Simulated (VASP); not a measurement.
# Hf (Fm-3m) in VASP: a series of runs, part 2 of 2

VASP 6.6.1.

### 3 Relaxation of cell and atoms, PBEsol

This run uses another cell than the first one, of 22.34 Å³/atom.

The input, INCAR:

```
SYSTEM = Hf
ALGO = Normal
EDIFF = 1E-7
EDIFFG = -0.002
ENCUT = 500
GGA = PS
GGA_COMPAT = .False.
IBRION = 2
ISIF = 3
ISMEAR = 0
LASPH = .True.
LCHARG = .False.
LREAL = .False.
LWAVE = .False.
NELM = 120
NELMIN = 4
NSW = 100
PREC = Accurate
SIGMA = 0.1
```

The input, KPOINTS:

```
k-points
0
Gamma
  16 16 16
  0 0 0
```

The input, POSCAR:

```
Hf
1.0
    0.0000000000      2.2352673600      2.2352673600
    2.2352673600      0.0000000000      2.2352673600
    2.2352673600      2.2352673600      0.0000000000
Hf
1
Direct
    0.0000000000      0.0000000000      0.0000000000
```

Potentials or basis: VASP PAW PBE potentials, release 64 (Hf_pv).

The run is started by

```bash
> cat potpaw_PBE.64/Hf_pv/POTCAR > POTCAR
> mpirun -np 1 vasp_std > vasp.out
```

OUTCAR:

```text
SYSTEM = Hf
   EDIFF = 1E-7
   EDIFFG = -0.002
   ENCUT = 500
   GGA = PS
   IBRION = 2
   ISIF = 3
   ISMEAR = 0
   LASPH = .True.
   LREAL = .False.
   NELM = 120
   NELMIN = 4
   NSW = 100
   PREC = Accurate

 ion  position               nearest neighbor table
   1  0.000  0.000  0.000-

  LATTYP: Found a face centered cubic cell.
 ALAT       =     4.4705347200

  Lattice vectors:

 A1 = (   0.0000000000,   2.2352673600,   2.2352673600)
 A2 = (   2.2352673600,   0.0000000000,   2.2352673600)
 A3 = (   2.2352673600,   2.2352673600,   0.0000000000)

Analysis of symmetry for initial positions (statically):
=====================================================================
 Subroutine PRICEL returns:
 Original cell was already a primitive cell.

 Routine SETGRP: Setting up the symmetry group for a
 face centered cubic supercell.

 Subroutine GETGRP returns: Found 48 space group operations
 (whereof 48 operations were pure point group operations)
 out of a pool of 48 trial point group operations.

The static configuration has the point symmetry O_h .

Analysis of symmetry for dynamics (positions and initial velocities):
=====================================================================
 Subroutine PRICEL returns:
 Original cell was already a primitive cell.

 Routine SETGRP: Setting up the symmetry group for a
 face centered cubic supercell.

 Subroutine GETGRP returns: Found 48 space group operations
 (whereof 48 operations were pure point group operations)
 out of a pool of 48 trial point group operations.

The dynamic configuration has the point symmetry O_h .

 Subroutine INISYM returns: Found 48 space group operations
 (whereof 48 operations are pure point group operations),
 and found     1 'primitive' translations

----------------------------------------------------------------------------------------

[... 120 lines left out ...]
   LRPA    =     F    only Hartree local field effects (RPA)
 conjugate gradient relaxation of ions
 non-spin polarized calculation
 Gauss-broadening in eV      SIGMA  =   0.10
  energy-cutoff  :      500.00
  volume of cell :       22.34
 maximum number of plane-waves:       588
   NGX = 11   NGY = 11   NGZ = 11

--------------------------------------- Ionic step        1  -------------------------------------------

 number of electron      10.0000000 magnetization

 number of electron       9.9999999 magnetization

 Free energy of the ion-electron system (eV)
  ---------------------------------------------------
  ext. energy  EPLUGINS =         0.00000000
  ---------------------------------------------------
  free energy    TOTEN  =       -10.42518414 eV

  energy without entropy =      -10.41569730  energy(sigma->0) =      -10.42044072

------------------------ aborting loop because EDIFF is reached ----------------------------------------

  FORCE on cell =-STRESS in cart. coord.  units (eV):
  Direction    XX          YY          ZZ          XY          YZ          ZX
  --------------------------------------------------------------------------------------
  -------------------------------------------------------------------------------------
  Total       -0.5586202     -0.5586202     -0.5586202      0.0000000      0.0000000     -0.0000000
  in kB      -40.0690296    -40.0690296    -40.0690296      0.0000000      0.0000000     -0.0000000
  external PRESSURE =     -40.0690296 kB  Pullay stress =       0.0000000 kB
[... 162 lines left out ...]
--------------------------------------- Ionic step        6  -------------------------------------------

 number of electron      10.0000001 magnetization

 Free energy of the ion-electron system (eV)
  ---------------------------------------------------
  ext. energy  EPLUGINS =         0.00000000
  ---------------------------------------------------
  free energy    TOTEN  =       -10.43633623 eV

  energy without entropy =      -10.42756391  energy(sigma->0) =      -10.43195007

 E-fermi :   4.8689     XC(G=0): -11.5820

 val. band max:        4.8596612967   @ k =   0.3125   0.0000   0.0000
 cond. band min:       4.8774268835   @ k =  -0.3125   0.3125   0.0625
 fundamental gap:      0.0177655868
 Fermi energy:         4.8688884759

 k-point     1 :       0.0000    0.0000    0.0000
  band No.  band energies     occupation
      1     -24.9434      2.00000
      2     -24.9434      2.00000
      3     -24.9434      2.00000
      4      -2.4886      2.00000
      5       6.2742      0.00000
      6       6.2742      0.00000
      7       6.2742      0.00000
      8       9.2088      0.00000
      9       9.2088      0.00000
[... 265 lines left out ...]
 k-point    24 :      -0.0625    0.0625    0.0000
  band No.  band energies     occupation
      1     -25.0357      2.00000
      2     -24.9700      2.00000
      3     -24.9498      2.00000
      4      -2.1093      2.00000
      5       5.8938      0.00000
      6       6.4494      0.00000
      7       6.4669      0.00000
      8       8.8419      0.00000
      9       9.1946      0.00000

 [... further k-points ...]
[... 5 lines left out ...]
  --------------------------------------------------------------------------------------
  -------------------------------------------------------------------------------------
  Total       -0.0000317     -0.0000317     -0.0000317      0.0000000      0.0000000     -0.0000000
  in kB       -0.0023656     -0.0023656     -0.0023656      0.0000000      0.0000000     -0.0000000
  external PRESSURE =      -0.0023656 kB  Pullay stress =       0.0000000 kB
[... 16 lines left out ...]
  FREE ENERGIE OF THE ION-ELECTRON SYSTEM (eV)
  ---------------------------------------------------
  free  energy   TOTEN  =       -10.4363362308 eV

  energy  without entropy=      -10.4275639108  energy(sigma->0) =      -10.43195007

 reached required accuracy - stopping structural energy minimisation
```

OSZICAR:

```text
N       E                     dE             d eps       ncg     rms          rms(c)
DAV:   1     0.521708585945E+01    0.52171E+01   -0.58620E+03  2626   0.996E+02
DAV:   2    -0.105267231156E+02   -0.15744E+02   -0.15366E+02  3818   0.127E+02
[... 44 lines left out ...]
   5 F= -.10436335E+02 E0= -.10431945E+02  d E =-.503955E-06
       N       E                     dE             d eps       ncg     rms          rms(c)
DAV:   1    -0.104363435538E+02   -0.84706E-05   -0.18785E-04  2612   0.127E-01    0.231E-02
DAV:   2    -0.104363378427E+02    0.57110E-05   -0.73696E-06  2619   0.263E-02    0.914E-03
DAV:   3    -0.104363361961E+02    0.16467E-05   -0.53563E-06  2750   0.197E-02    0.553E-03
DAV:   4    -0.104363362308E+02   -0.34743E-07   -0.38220E-08  1555   0.223E-03
   6 F= -.10436336E+02 E0= -.10431950E+02  d E =-.166048E-05
```

It took 75 s on 1 thread of Intel Xeon 8481C, shared host; peak memory 0.17 GiB.

What came out:

* Free energy: -10.4363 eV
* Relaxed volume: 21.47 Å³/atom
* Relaxed cell: a = 3.120 Å, b = 3.120 Å, c = 3.120 Å, α = 60.00°, β = 60.00°, γ = 60.00°
* Space group after relaxing (to 0.1 Å): Fm-3m (No. 225)
* Energy gained by relaxing: 11.2 meV/atom
* Ionic steps: 6
* Pressure after relaxing: 0.0 GPa
* Band gap on the k mesh: zero (bands 5 and 6 overlap by 1.80 eV)

Step by step:
```
step  energy change (eV)  largest force (eV/Å)  pressure (GPa)  volume (Å³)
   1              0.0000                0.0000           -4.01        22.34
   2              0.0024                0.0000            5.02        20.58
   3             -0.0112                0.0000           -0.03        21.48
   4             -0.0112                0.0000            0.05        21.46
   5             -0.0112                0.0000           -0.04        21.48
   6             -0.0112                0.0000            0.00        21.47
```

Final structure:
```
CELL_PARAMETERS angstrom
0.00000 2.20603 2.20603
2.20603 0.00000 2.20603
2.20603 2.20603 0.00000
ATOMIC_POSITIONS crystal
Hf 0.00000 0.00000 0.00000
```

Levels at points of the mesh, in eV from the Fermi level:
| k point | band 2 | band 3 | band 4 | band 5 | band 6 | band 7 | band 8 | band 9 |
| --- | --- | --- | --- | --- | --- | --- | --- | --- |
| (0.00, 0.00, 0.00) | -29.81 | -29.81 | -7.36 | 1.41 | 1.41 | 1.41 | 4.34 | 4.34 |
| (0.50, 0.00, 0.00) | -29.94 | -29.94 | -3.77 | 0.75 | 1.16 | 1.16 | 6.59 | 6.59 |
| (0.50, 0.50, 0.00) | -30.15 | -30.15 | -3.44 | -2.28 | 2.77 | 6.60 | 7.27 | 7.27 |

Caveat: the PAW data sets were made with another functional, which shifts forces and pressure a little; spin-orbit coupling is left out, which moves the levels of the heavy elements.
